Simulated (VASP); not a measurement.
# PtSe2: single point with PBEsol+D3(BJ)

PtSe2:

```xyz
3
Lattice="3.4584 0.0000 0.0000 -1.7292 3.7236 0.0000 0.0000 0.0000 4.6297" Properties=species:S:1:pos:R:3 pbc="T T T"
Pt    0.0000    0.0000    0.0000
Se    0.0000    2.4824    1.2600
Se    1.7292    1.2412    3.3697
```

This cell differs from its parent crystal: normal strain along x -0.0750, normal strain along y +0.1500.

| Quantity | Value |
| --- | --- |
| Program | VASP 6.6.1 |
| Task | single point |
| Functional | PBEsol |
| Dispersion | D3(BJ) |
| Potentials or basis | VASP PAW PBE potentials, release 64 (Pt, Se) |
| Cutoff | 520 eV |
| k mesh | 12 × 12 × 8 |
| Occupations | gaussian, width 0.15 eV |
| Spin | no spin polarisation |
| Dipole correction | no |
| Further INCAR settings | ALGO = Normal; EDIFF = 1e-07; NBANDS = 18 |

```yaml
Pressure: -5.1 GPa
Largest_force: 0.333 eV/Å
Band_gap_on_the_k_mesh: zero (bands 11 and 12 overlap by 0.82 eV)
Dispersion_energy_per_atom: -0.436 eV
```

Forces on the atoms (eV/Å):
```
Pt   0.000  0.000  0.000
Se   0.000 -0.222 -0.248
Se   0.000  0.222  0.248
```

Stress tensor (GPa, compression positive):
```
  5.54   0.00   0.00
  0.00 -18.16  -4.29
  0.00  -4.29  -2.63
```

Levels at points of the mesh, in eV from the Fermi level:
```tsv
k point	band 8	band 9	band 10	band 11	band 12	band 13	band 14	band 15
(0.00, 0.00, 0.00)	-2.19	-1.38	-0.16	0.55	0.82	1.32	3.26	4.14
(0.50, 0.00, 0.00)	-3.14	-2.89	-2.88	-2.14	0.57	2.67	4.51	5.84
(0.00, 0.50, 0.00)	-3.18	-2.74	-2.45	-2.45	0.30	3.18	6.31	7.79
(0.00, 0.00, 0.50)	-2.97	-1.72	-1.62	-1.08	1.64	2.80	4.40	6.45
(0.50, 0.00, 0.50)	-2.73	-2.70	-2.17	-1.07	0.34	1.56	5.09	5.28
(0.00, 0.50, 0.50)	-2.92	-2.80	-1.14	-0.19	1.18	1.19	5.50	5.52
```

It took 2 min on 1 thread of Intel(R) Xeon(R) 6975P-C (Granite Rapids), on a shared host, peak memory 0.46 GiB.

Caveat: the cell differs from its parent crystal (normal strain along x -0.0750, normal strain along y +0.1500); the stress differs along the axes, from -18 to 6 GPa; the PAW data sets were made with another functional, which shifts forces and pressure a little; spin-orbit coupling is left out, which moves the levels of the heavy elements.
